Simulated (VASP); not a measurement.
# PaSi2 (I4/mmm) in VASP: further runs

Runs on PaSi2. Level: PBE+U. Tasks: single point.

Program: VASP 6.6.1. These are calculated values, not measurements. Logs are shortened: lines on timing, memory, paths and dates and some standing lists are left out, and cuts for length are marked.

**1. The cell of the first run**

It takes space group I4/mmm (No. 139, tetragonal). Conventional cell: a = 3.387 Å, b = 3.387 Å, c = 9.944 Å, α = 90.00°, β = 90.00°, γ = 90.00°. Within 3.9 Å of Pa (site symmetry 4/mmm) lie 10 Si at 2.98 to 3.11 Å and 4 Pa at 3.39 Å. Within 3.4 Å of Si (site symmetry 4mm) lie 8 Si at 2.59 to 3.39 Å and 5 Pa at 2.98 to 3.11 Å.

**2. Single point, PBE+U, collinear spin (19.01 Å³/atom)**

The input, INCAR:

```
SYSTEM = PaSi2
PREC     = Accurate       ! precision mode
ENCUT    = 520            ! plane-wave cutoff, eV
EDIFF    = 1E-6           ! SCF threshold, eV
ISMEAR   = 0              ! smearing method
SIGMA    = 0.05           ! smearing width, eV
LREAL    = .FALSE.        ! projectors in reciprocal space
LASPH    = .TRUE.         ! aspherical terms in the spheres
NELM     = 150            ! most SCF steps
ALGO     = Normal         ! electronic algorithm
ISIF     = 2              ! what is computed and relaxed
LWAVE    = .FALSE.        ! write WAVECAR
LCHARG   = .TRUE.         ! write CHGCAR
ISPIN    = 2              ! spin polarisation
MAGMOM   = -0.92 0.01 0.01 ! initial moments
LORBIT   = 11             ! projections on sites
LMAXMIX  = 6              ! l up to which the mixer works
LDAU     = .TRUE.         ! DFT+U
LDAUTYPE = 2            
LDAUL    = 3 -1           ! shell
LDAUU    = 3 0            ! U, eV
LDAUJ    = 0 0          
LDAUPRINT= 1            
GGA      = PE             ! functional
LELF     = .TRUE.         ! ELF
LVHAR    = .TRUE.       
NBANDS   = 22             ! bands
```

The input, KPOINTS:

```
regular mesh
0
G
  12 12 12
  0 0 0
```

The input, POSCAR:

```
PaSi2
1.0
   -1.6933208202      1.6933208202      4.9721611515
    1.6933208202     -1.6933208202      4.9721611515
    1.6933208202      1.6933208202     -4.9721611515
Pa Si
1 2
Direct
    0.0000000000      0.0000000000      0.0000000000
    0.3000476557      0.3000476557      0.0000000000
    0.6999523443      0.6999523443      0.0000000000
```

Potentials or basis: VASP PAW PBE potentials, release 64 (Pa, Si).

Started as:

```bash
> cat potpaw_PBE.64/Pa/POTCAR potpaw_PBE.64/Si/POTCAR > POTCAR
> mpirun -np 1 vasp_std > vasp.out
```

OUTCAR:

```text
SYSTEM = PaSi2
   PREC = Accurate
   ENCUT = 520
   EDIFF = 1E-6
   ISMEAR = 0
   LREAL = .FALSE.
   LASPH = .TRUE.
   NELM = 150
   ISIF = 2
   ISPIN = 2
   LORBIT = 11
   GGA = PE

 ion  position               nearest neighbor table
   1  0.000  0.000  0.000-   2 2.98   3 2.98   3 3.11   2 3.11   3 3.11   2 3.11   3 3.11   2 3.11
                             2 3.11   3 3.11
   2  0.300  0.300  0.000-   3 2.59   3 2.59   3 2.59   3 2.59   1 2.98   1 3.11   1 3.11   1 3.11
                             1 3.11
   3  0.700  0.700  0.000-   2 2.59   2 2.59   2 2.59   2 2.59   1 2.98   1 3.11   1 3.11   1 3.11
                             1 3.11

  LATTYP: Found a body centered tetragonal cell.
 ALAT       =     3.3866416404
 C/A-ratio  =     2.9363373391

  Lattice vectors:

 A1 = (  -1.6933208202,   1.6933208202,   4.9721611515)
 A2 = (   1.6933208202,  -1.6933208202,   4.9721611515)
 A3 = (   1.6933208202,   1.6933208202,  -4.9721611515)

Analysis of symmetry for initial positions (statically):
=====================================================================
 Subroutine PRICEL returns:
 Original cell was already a primitive cell.

 Routine SETGRP: Setting up the symmetry group for a
 body centered tetragonal supercell.

 Subroutine GETGRP returns: Found 16 space group operations
 (whereof 16 operations were pure point group operations)
 out of a pool of 16 trial point group operations.

The static configuration has the point symmetry D_4h.

Analysis of symmetry for dynamics (positions and initial velocities):
=====================================================================
 Subroutine PRICEL returns:
 Original cell was already a primitive cell.

 Routine SETGRP: Setting up the symmetry group for a
 body centered tetragonal supercell.

 Subroutine GETGRP returns: Found 16 space group operations
 (whereof 16 operations were pure point group operations)
 out of a pool of 16 trial point group operations.

The dynamic configuration has the point symmetry D_4h.

Analysis of structural, dynamic, and magnetic symmetry:
=====================================================================
 Subroutine PRICEL returns:
 Original cell was already a primitive cell.

 Routine SETGRP: Setting up the symmetry group for a
 body centered tetragonal supercell.

 Subroutine GETGRP returns: Found 16 space group operations
 (whereof 16 operations were pure point group operations)
 out of a pool of 16 trial point group operations.

The overall configuration has the point symmetry D_4h.

 Subroutine INISYM returns: Found 16 space group operations
 (whereof 16 operations are pure point group operations),
 and found     1 'primitive' translations

----------------------------------------------------------------------------------------

                                     Primitive cell

  volume of cell :      57.0274

  direct lattice vectors                    reciprocal lattice vectors
    -1.693320820  1.693320820  4.972161151     0.000000000  0.295277773  0.100559894
     1.693320820 -1.693320820  4.972161151     0.295277773  0.000000000  0.100559894
     1.693320820  1.693320820 -4.972161151     0.295277773  0.295277773  0.000000000

  length of vectors
     5.518791291  5.518791291  5.518791291     0.311931491  0.311931491  0.417585831

  position of ions in fractional coordinates (direct lattice)
     0.000000000  0.000000000  0.000000000
     0.300047656  0.300047656  0.000000000
     0.699952344  0.699952344  0.000000000

[... 88 lines left out ...]
   NELECT =      21.0000    total number of electrons
   NUPDOWN=      -1.0000    fix difference up-down
   EMIN   =  10.00;   EMAX   =-10.00  energy-range for DOS
   EFERMI =   0.00;   METHOD = LEGACY
   ISMEAR =     0;   SIGMA  =   0.05  broadening in eV -4-tet -1-fermi 0-gaus
   EFERMI_NEDOS =   21; number of points for ismear=-14 and -15
   IALGO  =     38    algorithm
   IMIX   =      4    mixing-type and parameters
     AMIX     =   0.40;   BMIX     =  1.00
     AMIX_MAG =   1.60;   BMIX_MAG =  1.00
  volume/ion in A,a.u.               =      19.01       128.28
  Fermi-wavevector in a.u.,A,eV,Ry     =   1.173420  2.217442 18.734049  1.376914
  Thomas-Fermi vector in A             =   2.309833
   LORBIT       =     11    0 simple, 1 ext, 2 COOP (PROOUT), +10 PAW based schemes
 LDA+U is selected, type is set to LDAUTYPE =  2
   angular momentum for each species LDAUL =     3   -1
   U (eV)           for each species LDAUU =   3.0  0.0
   J (eV)           for each species LDAUJ =   0.0  0.0
   GGA     = PE    functional components
   LHFCALC =     F    Hartree Fock is set to
   AEXX    =    0.0000 exact exchange contribution
   IVDW    =     0    specifies the selected vdW correction
   LEPSILON=     F    determine dielectric tensor
   LRPA    =     F    only Hartree local field effects (RPA)
 spin polarized calculation
 Gauss-broadening in eV      SIGMA  =   0.05
  energy-cutoff  :      520.00
  volume of cell :       57.03
 maximum number of plane-waves:      1559
 NGX is ok and might be reduce to    42
   NGX = 21   NGY = 21   NGZ = 21

atom =   1  type =  1  l = 3

 onsite density matrix

spin component  1

  0.0451  0.0000  0.0050  0.0000 -0.0000  0.0000  0.0000
  0.0000  0.0889  0.0000 -0.0000  0.0000  0.0000  0.0000
  0.0050  0.0000  0.0495  0.0000  0.0000 -0.0000 -0.0000
  0.0000 -0.0000  0.0000  0.1135 -0.0000  0.0000 -0.0000
 -0.0000  0.0000  0.0000 -0.0000  0.0495 -0.0000 -0.0050
  0.0000  0.0000 -0.0000  0.0000 -0.0000  0.0531  0.0000
  0.0000  0.0000 -0.0000 -0.0000 -0.0050  0.0000  0.0451

spin component  2

  0.0453  0.0000  0.0050  0.0000 -0.0000  0.0000  0.0000
  0.0000  0.0891  0.0000 -0.0000  0.0000  0.0000  0.0000
  0.0050  0.0000  0.0496  0.0000  0.0000 -0.0000 -0.0000
  0.0000 -0.0000  0.0000  0.1136  0.0000  0.0000 -0.0000
 -0.0000  0.0000  0.0000  0.0000  0.0496 -0.0000 -0.0050
  0.0000  0.0000 -0.0000  0.0000 -0.0000  0.0533  0.0000
  0.0000  0.0000 -0.0000 -0.0000 -0.0050  0.0000  0.0453

 occupancies and eigenvectors

  o =  0.0419  v = -0.8360  0.0000  0.5487  0.0000 -0.0000  0.0000  0.0000  0.0000  0.0000  0.0000  0.0000  0.0000  0.0000  0.0000      0.0000  0.0000  0.0000  0.0000  0.0000  0.0000  0.0000  0.0000  0.0000  0.0000  0.0000  0.0000  0.0000  0.0000
  o =  0.0419  v =  0.0000  0.0000 -0.0000 -0.0000 -0.5487  0.0000 -0.8360  0.0000  0.0000  0.0000  0.0000  0.0000  0.0000  0.0000      0.0000  0.0000  0.0000  0.0000  0.0000  0.0000  0.0000  0.0000  0.0000  0.0000  0.0000  0.0000  0.0000  0.0000
  o =  0.0420  v =  0.0000  0.0000  0.0000  0.0000  0.0000  0.0000  0.0000 -0.8354  0.0000  0.5497  0.0000 -0.0000  0.0000  0.0000      0.0000  0.0000  0.0000  0.0000  0.0000  0.0000  0.0000  0.0000  0.0000  0.0000  0.0000  0.0000  0.0000  0.0000
  o =  0.0420  v =  0.0000  0.0000  0.0000  0.0000  0.0000  0.0000  0.0000  0.0000  0.0000  0.0000 -0.0000  0.5497 -0.0000  0.8354      0.0000  0.0000  0.0000  0.0000  0.0000  0.0000  0.0000  0.0000  0.0000  0.0000  0.0000  0.0000  0.0000  0.0000
  o =  0.0528  v = -0.5487  0.0000 -0.8360 -0.0000  0.0000 -0.0000  0.0000  0.0000  0.0000  0.0000  0.0000  0.0000  0.0000  0.0000      0.0000  0.0000  0.0000  0.0000  0.0000  0.0000  0.0000  0.0000  0.0000  0.0000  0.0000  0.0000  0.0000  0.0000
  o =  0.0528  v =  0.0000 -0.0000 -0.0000 -0.0000 -0.8360 -0.0000  0.5487  0.0000  0.0000  0.0000  0.0000  0.0000  0.0000  0.0000      0.0000  0.0000  0.0000  0.0000  0.0000  0.0000  0.0000  0.0000  0.0000  0.0000  0.0000  0.0000  0.0000  0.0000
  o =  0.0529  v =  0.0000  0.0000  0.0000  0.0000  0.0000  0.0000  0.0000 -0.5497  0.0000 -0.8354 -0.0000  0.0000 -0.0000  0.0000      0.0000  0.0000  0.0000  0.0000  0.0000  0.0000  0.0000  0.0000  0.0000  0.0000  0.0000  0.0000  0.0000  0.0000
  o =  0.0529  v =  0.0000  0.0000  0.0000  0.0000  0.0000  0.0000  0.0000  0.0000 -0.0000 -0.0000  0.0000 -0.8354  0.0000  0.5497      0.0000  0.0000  0.0000  0.0000  0.0000  0.0000  0.0000  0.0000  0.0000  0.0000  0.0000  0.0000  0.0000  0.0000
  o =  0.0531  v =  0.0000  0.0000  0.0000  0.0000  0.0000 -1.0000 -0.0000  0.0000  0.0000  0.0000  0.0000  0.0000  0.0000  0.0000      0.0000  0.0000  0.0000  0.0000  0.0000  0.0000  0.0000  0.0000  0.0000  0.0000  0.0000  0.0000  0.0000  0.0000
  o =  0.0533  v =  0.0000  0.0000  0.0000  0.0000  0.0000  0.0000  0.0000  0.0000  0.0000  0.0000 -0.0000  0.0000  1.0000 -0.0000      0.0000  0.0000  0.0000  0.0000  0.0000  0.0000  0.0000  0.0000  0.0000  0.0000  0.0000  0.0000  0.0000  0.0000
  o =  0.0889  v =  0.0000  1.0000 -0.0000  0.0000 -0.0000  0.0000  0.0000  0.0000  0.0000  0.0000  0.0000  0.0000  0.0000  0.0000      0.0000  0.0000  0.0000  0.0000  0.0000  0.0000  0.0000  0.0000  0.0000  0.0000  0.0000  0.0000  0.0000  0.0000
  o =  0.0891  v =  0.0000  0.0000  0.0000  0.0000  0.0000  0.0000  0.0000  0.0000 -1.0000  0.0000  0.0000 -0.0000  0.0000 -0.0000      0.0000  0.0000  0.0000  0.0000  0.0000  0.0000  0.0000  0.0000  0.0000  0.0000  0.0000  0.0000  0.0000  0.0000
  o =  0.1135  v =  0.0000  0.0000  0.0000 -1.0000  0.0000 -0.0000  0.0000  0.0000  0.0000  0.0000  0.0000  0.0000  0.0000  0.0000      0.0000  0.0000  0.0000  0.0000  0.0000  0.0000  0.0000  0.0000  0.0000  0.0000  0.0000  0.0000  0.0000  0.0000
  o =  0.1136  v =  0.0000  0.0000  0.0000  0.0000  0.0000  0.0000  0.0000  0.0000 -0.0000 -0.0000 -1.0000  0.0000 -0.0000  0.0000      0.0000  0.0000  0.0000  0.0000  0.0000  0.0000  0.0000  0.0000  0.0000  0.0000  0.0000  0.0000  0.0000  0.0000

 number of electron      20.9999999 magnetization      -0.0004174

 Free energy of the ion-electron system (eV)
  ---------------------------------------------------
  ext. energy  EPLUGINS =         0.00000000
  ---------------------------------------------------
  free energy    TOTEN  =       -19.45987693 eV

  energy without entropy =      -19.45655891  energy(sigma->0) =      -19.45821792

 E-fermi :  10.6644     XC(G=0): -11.3926

 val. band max:       10.6619200389   @ k =   0.5000   0.5000   0.2500
 cond. band min:      10.6712668823   @ k =  -0.1667   0.1667   0.0000
 fundamental gap:      0.0093468435
 Fermi energy:        10.6644432648

 spin component 1

 k-point     1 :       0.0000    0.0000    0.0000
  band No.  band energies     occupation
      1     -32.4218      1.00000
      2      -8.8801      1.00000
      3      -7.9016      1.00000
      4      -7.9016      1.00000
      5      -1.2193      1.00000
      6       6.3771      1.00000
[... 1193 lines left out ...]
     21      15.4097      0.00000
     22      16.4126      0.00000

 [... further k-points ...]
[... 5 lines left out ...]
  --------------------------------------------------------------------------------------
  -------------------------------------------------------------------------------------
  Total       -0.6557763     -0.6557763     -0.6167857      0.0000000      0.0000000     -0.0000000
  in kB      -18.4239446    -18.4239446    -17.3285090      0.0000000      0.0000000     -0.0000000
  external PRESSURE =     -18.0587994 kB  Pullay stress =       0.0000000 kB

 VOLUME and BASIS-vectors are now :
 -----------------------------------------------------------------------------
  energy-cutoff  :      520.00
  volume of cell :       57.03
      direct lattice vectors                 reciprocal lattice vectors
    -1.693320820  1.693320820  4.972161151     0.000000000  0.295277773  0.100559894
     1.693320820 -1.693320820  4.972161151     0.295277773  0.000000000  0.100559894
     1.693320820  1.693320820 -4.972161151     0.295277773  0.295277773  0.000000000

 POSITION                                       TOTAL-FORCE (eV/Angst)
 -----------------------------------------------------------------------------------
      0.00000      0.00000      0.00000         0.000000      0.000000      0.000000
      0.00000      0.00000      2.98377         0.000000      0.000000      0.027354
      0.00000      0.00000      6.96055        -0.000000     -0.000000     -0.027354
 -----------------------------------------------------------------------------------
    total drift:                               -0.000000      0.000000      0.000000

  FREE ENERGIE OF THE ION-ELECTRON SYSTEM (eV)
  ---------------------------------------------------
  free  energy   TOTEN  =       -19.4598769270 eV

  energy  without entropy=      -19.4565589127  energy(sigma->0) =      -19.45821792

 total charge

# of ion       s       p       d       f       tot
--------------------------------------------------
    1        2.195   5.903   1.648   0.882  10.628
    2        0.777   0.835   0.000   0.000   1.612
    3        0.777   0.835   0.000   0.000   1.612
--------------------------------------------------
tot          3.750   7.573   1.648   0.882  13.853

 magnetization (x)

# of ion       s       p       d       f       tot
--------------------------------------------------
    1        0.000  -0.000  -0.000  -0.000  -0.000
    2       -0.000  -0.000   0.000   0.000  -0.000
    3       -0.000  -0.000   0.000   0.000  -0.000
--------------------------------------------------
tot          0.000  -0.000  -0.000  -0.000  -0.000
```

Wall time 11 min (1 thread of Intel Xeon Platinum 8488C (Sapphire Rapids), shared host); peak memory 0.56 GiB.

Results:

```yaml
Free_energy: -19.4599 eV
Pressure: -1.8 GPa
Largest_force: 0.027 eV/Å
Net_moment: 0.00 μB per cell
Valence_electrons_inside_the_program's_atomic_spheres: Pa 10.63; Si 1.61
```

Forces in eV/Å, atoms in the order of the input:
```
Pa   0.000  0.000  0.000
Si   0.000  0.000  0.027
Si   0.000  0.000 -0.027
```

Stress tensor (GPa, compression positive):
```
-1.84  0.00  0.00
 0.00 -1.84  0.00
 0.00  0.00 -1.73
```

Eigenvalues of the final occupation matrices:
| site | spin | trace | eigenvalues |
| --- | --- | --- | --- |
| site 1 f | 1 | 0.44 | 0.04 0.04 0.05 0.05 0.05 0.09 0.11 |
| site 1 f | 2 | 0.45 | 0.04 0.04 0.05 0.05 0.05 0.09 0.11 |

Caveat: spin-orbit coupling is left out, which moves the levels of the heavy elements; the U is typed as a test and isn't derived for this compound.

(Continued in part 2 of 2.)
